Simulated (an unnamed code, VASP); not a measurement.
## One calculation of Mo, two programs

```xyz
4
Lattice="-1.5802 1.5802 -1.5802 -1.5802 -1.5802 1.5802 0.0000 8.9301 6.8231" Properties=species:S:1:pos:R:3 pbc="T T T"
Mo    0.0000    5.5308    5.5308
Mo   -1.5802    0.7901    0.7901
Mo    0.0000    2.3704    2.3704
Mo   -1.5802    3.9506    3.9506
```

Alike in both runs: task single point; functional PBE; k mesh 17 × 17 × 5; occupations gaussian, width 0.15 eV; no spin polarisation.

|  | VASP | unnamed code |
| --- | --- | --- |
| version | VASP 6.6.1 | unnamed code |
| potentials or method | VASP PAW PBE potentials, release 64 (Mo_sv) | scalar-relativistic, plane waves, PAW |
| plane-wave cutoff (eV) | 520 | 420 |
| valence electrons in the cell | 56 | 56 |

|  | VASP | unnamed code | unnamed code less VASP |
| --- | --- | --- | --- |
| gap on the k mesh at the Fermi level (eV) | none | none | - |
| pressure (GPa) | -8.2 | -8.5 | -0.32 |
| traceless stress, the component that is largest in VASP (GPa) | 0.34 | 0.35 | +0.010 |
| rms of the force components (eV/Å) | 0.236 | 0.238 | +0.0014 |

Atom by atom the forces differ by 0.008 eV/Å (rms over components). A gap of «none» marks a metal or a gap that the smearing closes.

Cost of the runs:

|  | VASP | unnamed code |
| --- | --- | --- |
| wall time | not given | 74 s |
| run on | 1 core | 2 threads |
| processor | Intel Xeon Platinum 8488C (Sapphire Rapids) | Arm Neoverse N1 |
| launch command | `mpirun -np 1 vasp_std > vasp.out` | `dft run input.yaml --threads 2 --pin off --max-ram 4096MiB --backend cpu --events-out ev --progress --plain --runs-dir out` |

Each run was timed once on a shared host, so it is rough. A time includes anything else that the run computed. The unnamed code was a development build. These times show the scale of the cost.
